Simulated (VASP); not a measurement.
Write the native input for VASP 6.6.1 that does the following.

```
Task                   : single point
Functional             : PBE
Potentials or basis    : VASP PAW PBE potentials, release 64 (Sm_3, F), 4f in core
Cutoff                 : 600 eV
k mesh                 : 4 × 4 × 6
Occupations            : gaussian, width 0.1 eV
Spin                   : no spin polarisation
Dipole correction      : no
Mended                 : yes
Further INCAR settings : ALGO = Normal; EDIFF = 1e-06; NBANDS = 32
```

The structure of Sm3F2 lies in POSCAR:

```
Sm3F2
1.0
    5.2811535654      0.0000000000      0.0000000000
    0.0000000000      5.2811535654      0.0000000000
    0.0000000000      0.0000000000      4.8677236112
Sm F
3 2
Direct
    0.5000000000      0.0000000000      0.5000000000
    0.0000000000      0.5000000000      0.5000000000
    0.5000000000      0.5000000000      0.5000000000
    0.0000000000      0.0000000000      0.2644683938
    0.0000000000      0.0000000000      0.7355316062
```

The cell was built from a structure type or drawn by symmetry, and may not be a known phase.

One way to write it, as run:

INCAR

```
ALGO     = Normal         # electronic algorithm
EDIFF    = 1E-6           # SCF threshold, eV
ENCUT    = 600            # plane-wave cutoff, eV
GGA      = PE             # functional
GGA_COMPAT= False        
ISIF     = 2              # what is computed and relaxed
ISMEAR   = 0              # smearing method
LASPH    = True           # aspherical terms in the spheres
LCHARG   = False          # write CHGCAR
LMAXMIX  = 6              # l up to which the mixer works
LREAL    = False          # projectors in reciprocal space
LWAVE    = False          # write WAVECAR
NBANDS   = 32             # bands
NELM     = 200            # most SCF steps
PREC     = Accurate       # precision mode
SIGMA    = 0.1            # smearing width, eV
```

KPOINTS

```
k-points
0
Gamma
  4 4 6
```

Potentials or basis: VASP PAW PBE potentials, release 64 (Sm_3, F), 4f in core.

The run is started by

```bash
$ cat potpaw_PBE.64/Sm_3/POTCAR potpaw_PBE.64/F/POTCAR > POTCAR
$ mpirun -np 1 vasp_std > vasp.out
```

It gave:

```yaml
Pressure: 0.7 GPa
Band_gap_on_the_k_mesh: zero (an odd number of electrons rules out a gap without spin polarisation)
```

Caveat: spin-orbit coupling is left out, which moves the levels of the heavy elements; the 4f electrons are frozen in the core, so they carry no moment and show no levels; an odd number of electrons without spin polarisation forces a metal; a magnetic or distorted state may lie lower; the run has no spin polarisation.

Run time: 62 s on 1 thread of Intel(R) Xeon(R) 6975P-C (Granite Rapids) (shared host), peak memory 0.31 GiB.
